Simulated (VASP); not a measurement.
# H2CSO in VASP: notebook, part 2 of 2

VASP 6.6.1. The steps go on from the part before.

## (4) Single point, PBEsol

INCAR

```
PREC = Accurate ; ENCUT = 520
EDIFF = 1E-6 ; ISMEAR = -1
SIGMA = 0.02 ; LREAL = False
LASPH = True ; NELM = 120
ALGO = Normal ; ISIF = 2
LWAVE = False ; LCHARG = True
GGA = PS ; LELF = True
LVHAR = True ; NBANDS = 63
GGA_COMPAT = False
```

KPOINTS

```
regular mesh
0
Gamma
  1 1 1
```

POSCAR

```
H2CSO
1.0
    7.9817290000      0.0000000000      0.0000000000
    0.0000000000      7.9817290000      0.0000000000
    0.0000000000      0.0000000000      7.9817290000
O C S H
5 5 5 10
Direct
    0.7984986712      0.2582022016      0.2204284310
    0.6006217450      0.0193942941      0.5665815013
    0.2848380345      0.7743059179      0.4683070548
   -0.0476588468      0.2937082930      0.7709858353
    0.2952117267      0.9891716444      0.8525972255
    0.8162016024      0.3973074004      0.2621361863
    0.5824176692      0.1600279839      0.5678844772
    0.3535073666      0.8072311150      0.3434218325
    0.0709244827      0.3717239711      0.8157631010
    0.1591885668      0.9351232045      0.8284044723
    0.8501416172      0.5873163571      0.2967778034
    0.5345834217      0.3490972946      0.5832320291
    0.4370356348      0.8667295018      0.1701385752
    0.2063086832      0.4954816181      0.8685586795
   -0.0135434315      0.8525220538      0.7701213609
   -0.1674574519      0.9639640734      0.4129556391
   -0.0937015025      0.9039520134      0.4058895009
    0.0101231199     -0.0256961869      0.1545655083
    0.0865476640     -0.0938017314      0.1370630348
    0.1371632637      0.3531315082      0.3546599991
    0.1895453980      0.3744426803      0.4303328264
    0.5045147486      0.7550870244      0.6891113442
    0.5620712004      0.7121514649      0.7473944555
    0.7617397183      0.6561109755      0.9308885330
    0.7376346654      0.5789597717      0.8855474798
```

Potentials or basis: VASP PAW PBE potentials, release 64 (O, C, S, H).

Command:

```
$ cat potpaw_PBE.64/O/POTCAR potpaw_PBE.64/C/POTCAR potpaw_PBE.64/S/POTCAR potpaw_PBE.64/H/POTCAR > POTCAR
$ mpirun -np 1 vasp_gam > vasp.out
```

OUTCAR:

```text
PREC = Accurate
   ENCUT = 520
   EDIFF = 1E-6
   ISMEAR = -1
   LREAL = False
   LASPH = True
   NELM = 120
   ISIF = 2
   GGA = PS

 ion  position               nearest neighbor table
   1  0.798  0.258  0.220-   6 1.17
   2  0.601  0.019  0.567-   7 1.13
   3  0.285  0.774  0.468-   8 1.17
   4  0.952  0.294  0.771-   9 1.19
   5  0.295  0.989  0.853-  10 1.18
   6  0.816  0.397  0.262-   1 1.17  11 1.57
   7  0.582  0.160  0.568-   2 1.13  12 1.56
   8  0.354  0.807  0.343-   3 1.17  13 1.61
   9  0.071  0.372  0.816-   4 1.19  14 1.52
[... 296 lines left out ...]
  Total       -2.4306716      6.2350534     -0.0018702     -1.3222897      0.3054967      0.9149032
  in kB       -7.6585390     19.6453525     -0.0058925     -4.1662589      0.9625565      2.8826691
  external PRESSURE =       3.9936403 kB  Pullay stress =       0.0000000 kB

 VOLUME and BASIS-vectors are now :
 -----------------------------------------------------------------------------
  energy-cutoff  :      520.00
  volume of cell :      508.50
      direct lattice vectors                 reciprocal lattice vectors
     7.981729000  0.000000000  0.000000000     0.125286138  0.000000000  0.000000000
     0.000000000  7.981729000  0.000000000     0.000000000  0.125286138  0.000000000
     0.000000000  0.000000000  7.981729000     0.000000000  0.000000000  0.125286138

 POSITION                                       TOTAL-FORCE (eV/Angst)
 -----------------------------------------------------------------------------------
      6.37340      2.06090      1.75940        -0.221400     -0.804232      0.139996
      4.79400      0.15480      4.52230         0.939174     -4.579641     -0.280312
      2.27350      6.18030      3.73790        -0.117242     -0.312838      0.366905
      7.60133      2.34430      6.15380         1.046473      0.008040      0.352807
      2.35630      7.89530      6.80520        -1.047551     -0.072966      0.143144
      6.51470      3.17120      2.09230         0.426827      1.171224     -0.313109
[... 17 lines left out ...]
      6.08000      5.23690      7.43010         0.201206      0.506304      0.406996
      5.88760      4.62110      7.06820        -0.188225     -0.673178     -0.334671
 -----------------------------------------------------------------------------------
    total drift:                                0.001064     -0.000303      0.001082

  FREE ENERGIE OF THE ION-ELECTRON SYSTEM (eV)
  ---------------------------------------------------
  free  energy   TOTEN  =      -134.6445110950 eV

  energy  without entropy=     -134.6445110950  energy(sigma->0) =     -134.64451110
```

OSZICAR:

```text
N       E                     dE             d eps       ncg     rms          rms(c)
DAV:   1     0.762555679781E+03    0.76256E+03   -0.43709E+04   126   0.126E+03
DAV:   2    -0.451694609518E+02   -0.80773E+03   -0.78362E+03   165   0.273E+02
DAV:   3    -0.140660200050E+03   -0.95491E+02   -0.94571E+02   156   0.104E+02
DAV:   4    -0.143106567059E+03   -0.24464E+01   -0.24204E+01   172   0.184E+01
DAV:   5    -0.143146609370E+03   -0.40042E-01   -0.39990E-01   156   0.240E+00    0.368E+01
DAV:   6    -0.136239040591E+03    0.69076E+01   -0.16058E+01   148   0.202E+01    0.176E+01
DAV:   7    -0.134893158658E+03    0.13459E+01   -0.29598E+00   149   0.997E+00    0.111E+01
DAV:   8    -0.134681820795E+03    0.21134E+00   -0.23037E+00   148   0.513E+00    0.208E+00
DAV:   9    -0.134634458547E+03    0.47362E-01   -0.23234E-01   156   0.237E+00    0.149E+00
DAV:  10    -0.134643117897E+03   -0.86594E-02   -0.58921E-02   140   0.891E-01    0.833E-01
DAV:  11    -0.134644108418E+03   -0.99052E-03   -0.73016E-03   156   0.383E-01    0.329E-01
DAV:  12    -0.134644277639E+03   -0.16922E-03   -0.16498E-03   140   0.152E-01    0.114E-01
DAV:  13    -0.134644460716E+03   -0.18308E-03   -0.28384E-04   148   0.629E-02    0.487E-02
DAV:  14    -0.134644507731E+03   -0.47015E-04   -0.49270E-05   140   0.326E-02    0.294E-02
DAV:  15    -0.134644511797E+03   -0.40667E-05   -0.25145E-05   148   0.251E-02    0.148E-02
DAV:  16    -0.134644511387E+03    0.41025E-06   -0.11846E-05   156   0.147E-02    0.128E-02
DAV:  17    -0.134644511095E+03    0.29223E-06   -0.20365E-06   116   0.687E-03
   1 F= -.13464451E+03 E0= -.13464451E+03  d E =-.103654E-11
```

stdout:

```text
POSCAR found type information on POSCAR O C S H
 POSCAR found :  4 types and      25 ions
 scaLAPACK will be used
 -----------------------------------------------------------------------------
|                                                                             |
|                                                                             |
|     You have a (more or less) 'large supercell' and for larger cells it     |
|     might be more efficient to use real-space projection operators.         |
|     Therefore, try LREAL= Auto in the INCAR file.                           |
|     Mind: For very accurate calculation, you might also keep the            |
|     reciprocal projection scheme (i.e. LREAL=.FALSE.).                      |
|                                                                             |
 -----------------------------------------------------------------------------

 -----------------------------------------------------------------------------
|                                                                             |
|                                                                             |
|     You enforced a specific xc type in the INCAR file but a different       |
|     I HOPE YOU KNOW WHAT YOU ARE DOING!                                     |
|                                                                             |
 -----------------------------------------------------------------------------

 LDA part: xc-table for (Slater+PW92), standard interpolation
 POSCAR, INCAR and KPOINTS ok, starting setup
 FFT: planning ... GRIDC
 FFT: planning ... GRID_SOFT
 FFT: planning ... GRID
 WAVECAR not read
 entering main loop
```

Wall time 33 s (1 thread of Intel Xeon 6975P-C (Granite Rapids), shared host); peak memory 0.49 GiB.

What came out:

```
Free energy            : -134.6445 eV
Pressure               : 0.4 GPa
Largest force          : 4.861 eV/Å
Band gap on the k mesh : 4.53 eV
```

Forces in eV/Å, atoms in the order of the input:
```
O   -0.221 -0.804  0.140
O    0.939 -4.580 -0.280
O   -0.117 -0.313  0.367
O    1.046  0.008  0.353
O   -1.048 -0.073  0.143
C    0.427  1.171 -0.313
C   -1.352  4.639  0.533
C    0.941  1.029 -2.183
C   -2.323 -0.827 -0.823
C   -0.675 -0.656 -1.254
S   -0.275 -0.338  0.164
S    0.313  0.101 -0.187
S   -0.726 -0.805  1.878
S    1.321  0.679  0.526
S    1.661  0.992  0.782
H    0.098 -0.108 -0.046
H   -0.055  0.116  0.029
H    1.347 -1.189 -0.296
H   -1.346  1.246  0.380
H   -0.063 -0.058 -0.152
H    0.155  0.014  0.169
H   -0.473  0.306 -0.449
H    0.413 -0.382  0.447
H    0.201  0.506  0.407
H   -0.188 -0.673 -0.335
```

Caveat: the k points lie up to 0.79 Å⁻¹ apart; the PAW data sets were made with another functional, which shifts forces and pressure a little.
